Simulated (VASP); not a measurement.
# ZrH (P1) in VASP: single point with PBEsol

Aim: the single point of ZrH with PBEsol.

Everything below comes from runs of VASP 6.6.1. Logs are shortened: lines on timing, memory, paths and dates and some standing lists are left out, and cuts for length are marked.

### Step 1. The cell of the first run

The typed cell holds 4 atoms: a = 3.243 Å, b = 3.243 Å, c = 4.948 Å, α = 90.00°, β = 90.00°, γ = 90.00°.

### Step 2. Single point, PBEsol (atom 3 (H) moved by (-0.150, -0.300) A along [1 1 0] and z)

Contents of INCAR:

```
SYSTEM = ZrH
PREC = Accurate ; ENCUT = 520
EDIFF = 1E-6 ; ISMEAR = 0
SIGMA = 0.15 ; LREAL = .False.
LASPH = .True. ; NELM = 60
ALGO = Normal ; ISIF = 2
LWAVE = .False. ; LCHARG = .False.
GGA = PS ; NBANDS = 21
```

Contents of KPOINTS:

```
Automatic mesh
0
Gamma
  14 14 10
  0 0 0
```

Contents of POSCAR:

```
ZrH
1.0
    3.2427916985      0.0000000000      0.0000000000
    0.0000000000      3.2427916985      0.0000000000
    0.0000000000      0.0000000000      4.9480000000
Zr H
2 2
Direct
    0.0000000000      0.5000000000      0.0000000000
    0.5000000000      0.0000000000      0.5000000000
   -0.0327082425     -0.0327082425      0.6893694422
    0.0000000000      0.0000000000      0.2500000000
```

Potentials or basis: VASP PAW PBE potentials, release 64 (Zr_sv, H).

Run with:

```sh
$ cat potpaw_PBE.64/Zr_sv/POTCAR potpaw_PBE.64/H/POTCAR > POTCAR
$ mpirun -np 1 vasp_std > vasp.out
```

OUTCAR:

```text
SYSTEM = ZrH
   PREC = Accurate
   ENCUT = 520
   EDIFF = 1E-6
   ISMEAR = 0
   LREAL = .False.
   LASPH = .True.
   NELM = 60
   ISIF = 2
   GGA = PS

 ion  position               nearest neighbor table
   1  0.000  0.500  0.000-   4 2.04   4 2.04   3 2.16   3 2.31   2 3.37   2 3.37   2 3.37   2 3.37
                             2 3.37   2 3.37   2 3.37   2 3.37
   2  0.500  0.000  0.500-   3 1.78   3 1.97   4 2.04   4 2.04   1 3.37   1 3.37   1 3.37   1 3.37
                             1 3.37   1 3.37   1 3.37   1 3.37
   3  0.967  0.967  0.689-   2 1.78   2 1.97   1 2.16   1 2.31
   4  0.000  0.000  0.250-   1 2.04   2 2.04   1 2.04   2 2.04

  LATTYP: Found a simple tetragonal cell.
 ALAT       =     3.2427916985
 C/A-ratio  =     1.5258457712

  Lattice vectors:

 A1 = (   3.2427916985,   0.0000000000,   0.0000000000)
 A2 = (   0.0000000000,   3.2427916985,   0.0000000000)
 A3 = (   0.0000000000,   0.0000000000,   4.9480000000)

Analysis of symmetry for initial positions (statically):
=====================================================================
 Subroutine PRICEL returns:
 Original cell was already a primitive cell.

 Routine SETGRP: Setting up the symmetry group for a
 simple tetragonal supercell.

 Subroutine GETGRP returns: Found  1 space group operations
 (whereof  1 operations were pure point group operations)
 out of a pool of 16 trial point group operations.

The static configuration has the point symmetry C_1 .

Analysis of symmetry for dynamics (positions and initial velocities):
=====================================================================
 Subroutine PRICEL returns:
 Original cell was already a primitive cell.

 Routine SETGRP: Setting up the symmetry group for a
 simple tetragonal supercell.

 Subroutine GETGRP returns: Found  1 space group operations
 (whereof  1 operations were pure point group operations)
 out of a pool of 16 trial point group operations.

The dynamic configuration has the point symmetry C_1 .

 Subroutine INISYM returns: Found  1 space group operations
 (whereof  1 operations are pure point group operations),
 and found     1 'primitive' translations

----------------------------------------------------------------------------------------

                                     Primitive cell

  volume of cell :      52.0317

  direct lattice vectors                    reciprocal lattice vectors
     3.242791699  0.000000000  0.000000000     0.308376267  0.000000000  0.000000000
     0.000000000  3.242791699  0.000000000     0.000000000  0.308376267  0.000000000
     0.000000000  0.000000000  4.948000000     0.000000000  0.000000000  0.202101859

  length of vectors
     3.242791699  3.242791699  4.948000000     0.308376267  0.308376267  0.202101859

  position of ions in fractional coordinates (direct lattice)
     0.000000000  0.500000000  0.000000000
     0.500000000  0.000000000  0.500000000
     0.967291757  0.967291757  0.689369442
     0.000000000  0.000000000  0.250000000

  ion indices of the primitive-cell ions
   primitive index   ion index
                 1           1
                 2           2
                 3           3
                 4           4

----------------------------------------------------------------------------------------

 KPOINTS: Automatic mesh

Automatic generation of k-mesh.
 Grid dimensions read from file:
 generate k-points for:   14   14   10

 Generating k-lattice:

  Cartesian coordinates                     Fractional coordinates (reciprocal lattice)
     0.022026876  0.000000000  0.000000000     0.071428571  0.000000000  0.000000000
     0.000000000  0.022026876  0.000000000     0.000000000  0.071428571  0.000000000
     0.000000000  0.000000000  0.020210186     0.000000000  0.000000000  0.100000000

  Length of vectors
     0.022026876  0.022026876  0.020210186

  Shift w.r.t. Gamma in fractional coordinates (k-lattice)
     0.000000000  0.000000000  0.000000000

 Subroutine IBZKPT returns following result:
 ===========================================

 Found    984 irreducible k-points:

 Following reciprocal coordinates:
            Coordinates               Weight
  0.000000  0.000000  0.000000      1.000000
  0.071429  0.000000  0.000000      2.000000
  0.000000  0.071429  0.000000      2.000000
  0.142857  0.000000  0.000000      2.000000
  0.000000  0.142857  0.000000      2.000000
  0.214286  0.000000  0.000000      2.000000
[... 16 lines left out ...]
 -0.071429  0.214286  0.000000      2.000000
 -0.214286  0.071429  0.000000      2.000000
 [... further k-points ...]
   k-points           NKPTS =    984   k-points in BZ     NKDIM =    984   number of bands    NBANDS=     21
   number of dos      NEDOS =    301   number of ions     NIONS =      4
   total plane-waves  NPLWV =  23040
   dimension x,y,z NGX =    24 NGY =   24 NGZ =   40
   dimension x,y,z NGXF=    48 NGYF=   48 NGZF=   80
   ions per type =               2   2
   NGX,Y,Z   is equivalent  to a cutoff of  12.30, 12.30, 13.44 a.u.
   NGXF,Y,Z  is equivalent  to a cutoff of  24.61, 24.61, 26.88 a.u.
 SYSTEM =  ZrH
   PREC   = accura    normal or accurate (medium, high low for compatibility)
   ISTART =      0    job   : 0-new  1-cont  2-samecut
   ICHARG =      2    charge: 1-file 2-atom 10-const
   ISPIN  =      1    spin polarized calculation?
   LNONCOLLINEAR =      F non collinear calculations
   LSORBIT =      F    spin-orbit coupling
   LASPH  =      T    aspherical Exc in radial PAW
   ENCUT  =  520.0 eV  38.22 Ry    6.18 a.u.   6.03  6.03  9.20*2*pi/ulx,y,z
   NELM   =     60;   NELMIN=  2; NELMDL= -5     # of ELM steps
   EDIFF  = 0.1E-05   stopping-criterion for ELM
   LREAL  =      F    real-space projection
   EDIFFG = 0.1E-04   stopping-criterion for IOM
   NSW    =      0    number of steps for IOM
   IBRION =     -1    ionic relax: 0-MD 1-quasi-New 2-CG
   NFREE  =      0    steps in history (QN), initial steepest desc. (CG)
   ISIF   =      2    stress and relaxation
   ISYM   =      2    0-nonsym 1-usesym 2-fastsym
   POTIM  = 0.5000    time-step for ionic-motion
   TEBEG  =    0.0;   TEEND  =   0.0 temperature during run
   PSTRESS=    0.0 pullay stress
   NELECT =      26.0000    total number of electrons
   NUPDOWN=      -1.0000    fix difference up-down
   EMIN   =  10.00;   EMAX   =-10.00  energy-range for DOS
   EFERMI =   0.00;   METHOD = LEGACY
   ISMEAR =     0;   SIGMA  =   0.15  broadening in eV -4-tet -1-fermi 0-gaus
   EFERMI_NEDOS =   21; number of points for ismear=-14 and -15
   IALGO  =     38    algorithm
   IMIX   =      4    mixing-type and parameters
     AMIX     =   0.40;   BMIX     =  1.00
     AMIX_MAG =   1.60;   BMIX_MAG =  1.00
  volume/ion in A,a.u.               =      13.01        87.78
  Fermi-wavevector in a.u.,A,eV,Ry     =   1.299102  2.454947 22.962100  1.687667
  Thomas-Fermi vector in A             =   2.430388
   LORBIT       =      0    0 simple, 1 ext, 2 COOP (PROOUT), +10 PAW based schemes
   GGA     = PS    functional components
   LHFCALC =     F    Hartree Fock is set to
   AEXX    =    0.0000 exact exchange contribution
   IVDW    =     0    specifies the selected vdW correction
   LEPSILON=     F    determine dielectric tensor
   LRPA    =     F    only Hartree local field effects (RPA)
 non-spin polarized calculation
 Gauss-broadening in eV      SIGMA  =   0.15
  energy-cutoff  :      520.00
  volume of cell :       52.03
 maximum number of plane-waves:      1426
   NGX = 13   NGY = 13   NGZ = 19

 number of electron      26.0000000 magnetization

 Free energy of the ion-electron system (eV)
  ---------------------------------------------------
  ext. energy  EPLUGINS =         0.00000000
  ---------------------------------------------------
  free energy    TOTEN  =       -26.32676176 eV

  energy without entropy =      -26.30426050  energy(sigma->0) =      -26.31551113

 E-fermi :   8.1073     XC(G=0): -11.1538

 val. band max:        8.1050196855   @ k =  -0.3571   0.4286   0.4000
 cond. band min:       8.1075229627   @ k =   0.0000  -0.4286   0.3000
 fundamental gap:      0.0025032772
 Fermi energy:         8.1072542599

 k-point     1 :       0.0000    0.0000    0.0000
  band No.  band energies     occupation
      1     -40.7714      2.00000
      2     -40.5253      2.00000
      3     -19.1133      2.00000
      4     -18.6681      2.00000
      5     -18.6072      2.00000
      6     -18.4069      2.00000
[... 13 lines left out ...]
     20      12.9037      0.00000
     21      14.3494      0.00000

 k-point     2 :       0.0714    0.0000    0.0000
  band No.  band energies     occupation
      1     -40.7688      2.00000
      2     -40.5234      2.00000
      3     -19.1020      2.00000
      4     -18.6649      2.00000
      5     -18.6309      2.00000
      6     -18.4317      2.00000
[... 13 lines left out ...]
     20      12.8533      0.00000
     21      14.6960      0.00000

 k-point     3 :       0.0000    0.0714    0.0000
  band No.  band energies     occupation
      1     -40.7686      2.00000
      2     -40.5239      2.00000
      3     -19.1020      2.00000
      4     -18.6934      2.00000
      5     -18.6028      2.00000
      6     -18.4107      2.00000
[... 13 lines left out ...]
     20      12.8649      0.00000
     21      14.7044      0.00000

 k-point     4 :       0.1429    0.0000    0.0000
  band No.  band energies     occupation
      1     -40.7616      2.00000
      2     -40.5182      2.00000
      3     -19.0694      2.00000
      4     -18.6975      2.00000
      5     -18.6555      2.00000
      6     -18.5174      2.00000
[... 13 lines left out ...]
     20      13.0466      0.00000
     21      15.1299      0.00000

 k-point     5 :       0.0000    0.1429    0.0000
  band No.  band energies     occupation
      1     -40.7609      2.00000
      2     -40.5199      2.00000
      3     -19.0692      2.00000
      4     -18.7639      2.00000
      5     -18.5903      2.00000
      6     -18.4252      2.00000
[... 13 lines left out ...]
     20      12.9337      0.00000
     21      15.0056      0.00000

 k-point     6 :       0.2143    0.0000    0.0000
  band No.  band energies     occupation
      1     -40.7512      2.00000
      2     -40.5106      2.00000
      3     -19.0187      2.00000
      4     -18.7927      2.00000
      5     -18.6444      2.00000
      6     -18.6387      2.00000
[... 13 lines left out ...]
     20      13.6011      0.00000
     21      14.4895      0.00000

 k-point     7 :       0.0000    0.2143    0.0000
  band No.  band energies     occupation
      1     -40.7497      2.00000
      2     -40.5142      2.00000
      3     -19.0178      2.00000
      4     -18.8641      2.00000
      5     -18.5713      2.00000
      6     -18.4896      2.00000
[... 13 lines left out ...]
     20      13.2449      0.00000
     21      14.3430      0.00000
[... 291 lines left out ...]
      1     -40.7590      2.00000
      2     -40.5167      2.00000
      3     -19.0588      2.00000
      4     -18.7030      2.00000
      5     -18.6724      2.00000
      6     -18.5179      2.00000
[... 13 lines left out ...]
     20      13.0760      0.00000
     21      15.3644      0.00000

 k-point    21 :       0.0714    0.1429    0.0000
  band No.  band energies     occupation
      1     -40.7585      2.00000
      2     -40.5180      2.00000
      3     -19.0589      2.00000
      4     -18.7631      2.00000
      5     -18.6130      2.00000
      6     -18.4387      2.00000
[... 13 lines left out ...]
     20      12.9660      0.00000
     21      15.2444      0.00000

 k-point    22 :       0.2143    0.0714    0.0000
  band No.  band energies     occupation
      1     -40.7487      2.00000
      2     -40.5090      2.00000
      3     -19.0094      2.00000
      4     -18.7936      2.00000
      5     -18.6753      2.00000
      6     -18.6288      2.00000
[... 13 lines left out ...]
     20      13.6255      0.00000
     21      14.7101      0.00000

 k-point    23 :      -0.0714    0.2143    0.0000
  band No.  band energies     occupation
      1     -40.7474      2.00000
      2     -40.5122      2.00000
      3     -19.0080      2.00000
      4     -18.8637      2.00000
      5     -18.5950      2.00000
      6     -18.4959      2.00000
[... 13 lines left out ...]
     20      13.3434      0.00000
     21      14.5668      0.00000

 k-point    24 :      -0.2143    0.0714    0.0000
  band No.  band energies     occupation
      1     -40.7487      2.00000
      2     -40.5090      2.00000
      3     -19.0089      2.00000
      4     -18.7928      2.00000
      5     -18.6751      2.00000
      6     -18.6306      2.00000
[... 13 lines left out ...]
     20      13.6610      0.00000
     21      14.7131      0.00000

 [... further k-points ...]

------------------------ aborting loop because EDIFF is reached ----------------------------------------

  FORCE on cell =-STRESS in cart. coord.  units (eV):
  Direction    XX          YY          ZZ          XY          YZ          ZX
  --------------------------------------------------------------------------------------
  -------------------------------------------------------------------------------------
  Total        1.4646136     -1.9314361     -0.2448498     -0.1489305     -0.2014545      1.1828538
  in kB       45.0988890    -59.4734483     -7.5394987     -4.5859200     -6.2032579     36.4228431
  external PRESSURE =      -7.3046860 kB  Pullay stress =       0.0000000 kB

 VOLUME and BASIS-vectors are now :
 -----------------------------------------------------------------------------
  energy-cutoff  :      520.00
  volume of cell :       52.03
      direct lattice vectors                 reciprocal lattice vectors
     3.242791699  0.000000000  0.000000000     0.308376267  0.000000000  0.000000000
     0.000000000  3.242791699  0.000000000     0.000000000  0.308376267  0.000000000
     0.000000000  0.000000000  4.948000000     0.000000000  0.000000000  0.202101859

 POSITION                                       TOTAL-FORCE (eV/Angst)
 -----------------------------------------------------------------------------------
      0.00000      1.62140      0.00000        -0.131578     -0.051114     -0.610313
      1.62140      0.00000      2.47400        -1.181885      0.008472     -0.993106
      3.13673      3.13673      3.41100         1.376663      0.059261      1.743881
      0.00000      0.00000      1.23700        -0.063200     -0.016619     -0.140462
 -----------------------------------------------------------------------------------
    total drift:                                0.000126      0.000061      0.000145

  FREE ENERGIE OF THE ION-ELECTRON SYSTEM (eV)
  ---------------------------------------------------
  free  energy   TOTEN  =       -26.3267617650 eV

  energy  without entropy=      -26.3042604976  energy(sigma->0) =      -26.31551113
```

Wall time 15 min (1 thread of Intel Xeon 8259CL, shared host); peak memory 0.9 GiB.

Results:

```
Free energy            : -26.3268 eV
Pressure               : -0.7 GPa
Largest force          : 2.223 eV/Å
Band gap on the k mesh : zero (bands 13 and 14 overlap by 0.94 eV)
```

Forces in eV/Å, atoms in the order of the input:
```
Zr  -0.132 -0.051 -0.610
Zr  -1.182  0.008 -0.993
H    1.377  0.059  1.744
H   -0.063 -0.017 -0.140
```

Caveat: the cell differs from its parent crystal (atom 3 (H) moved by (-0.150, -0.300) A along [1 1 0] and z); the stress differs along the axes, from -6 to 5 GPa; the PAW data sets were made with another functional, which shifts forces and pressure a little.
